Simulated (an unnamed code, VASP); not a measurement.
# Br: VASP beside the unnamed code

Contents of POSCAR:

```
Br
1.0
    0.0000000000      2.5535098143      2.5535098143
    2.5535098143      0.0000000000      2.5535098143
    2.5535098143      2.5535098143      0.0000000000
Br
1
Direct
    0.0000000000      0.0000000000      0.0000000000
```

File INCAR.step1:

```
PREC = Accurate
ENCUT = 600
ISMEAR = 0
SIGMA = 0.1
LREAL = F
LASPH = T
NELM = 60
GGA = PE
ALGO = Normal
EDIFF = 1E-4
LWAVE = T
LCHARG = F
```

Contents of INCAR.step2:

```
PREC = Accurate
ENCUT = 600
EDIFF = 1E-6
ISMEAR = 0
SIGMA = 0.1
LREAL = F
LASPH = T
NELM = 60
ALGO = Normal
ISIF = 3
LWAVE = F
LCHARG = F
METAGGA = R2SCAN
LMIXTAU = T
IBRION = 2
NSW = 90
EDIFFG = -0.04
ISTART = 1
```

Contents of KPOINTS:

```
Automatic mesh
0
Gamma
  6 6 6
```

Input for the unnamed code:

```yaml
crystal:
  lattice:
    - [0.0, 2.5535098143, 2.5535098143]
    - [2.5535098143, 0.0, 2.5535098143]
    - [2.5535098143, 2.5535098143, 0.0]
  atoms:
    - { symbol: Br, position: [0.0, 0.0, 0.0] }
basis:
  ecutwfc: 500
kpoints:
  mp_grid: { grid: [6, 6, 6] }
hamiltonian:
  xc: r2scan
scf:
  occupations: { method: gaussian, width: 0.1 }
  lower_state_search: "off"
output:
  forces: true
  stress: true
  eigenvalues: true
relax:
  adjacent_minimum: "off"
  f_tol: 0.04
  max_steps: 70
  cell: { stress_tol: 0.4 }
```

Alike in both runs: task relaxation of cell and atoms; functional r2SCAN; k mesh 6 × 6 × 6; occupations gaussian, width 0.1 eV; no spin polarisation.

```csv
,VASP,unnamed code
version,VASP 6.6.1,unnamed code
potentials or method,"VASP PAW PBE potentials, release 64 (Br), cutoff 600 eV","scalar-relativistic, plane waves, PAW"
valence electrons in the cell,7,7
```

VASP gave:

```
gap on the k mesh at the Fermi level, each at its own relaxed structure (eV) : none
relaxed volume (Å³/atom)                                                     : 25.77
relaxed length of the cell vector where the two differ most in proportion (Å)              : 3.316
```

Estimate the unnamed code's values.

gap on the k mesh at the Fermi level, each at its own relaxed structure (eV): none; relaxed volume (Å³/atom): 25.76; relaxed length of the cell vector where the two differ most in proportion (Å): 3.315.

VASP's potentials were made for PBE, not for r2SCAN. A gap of «none» marks a metal or a gap that the smearing closes.

Noted on VASP's run: the volume moved by over 15 %.
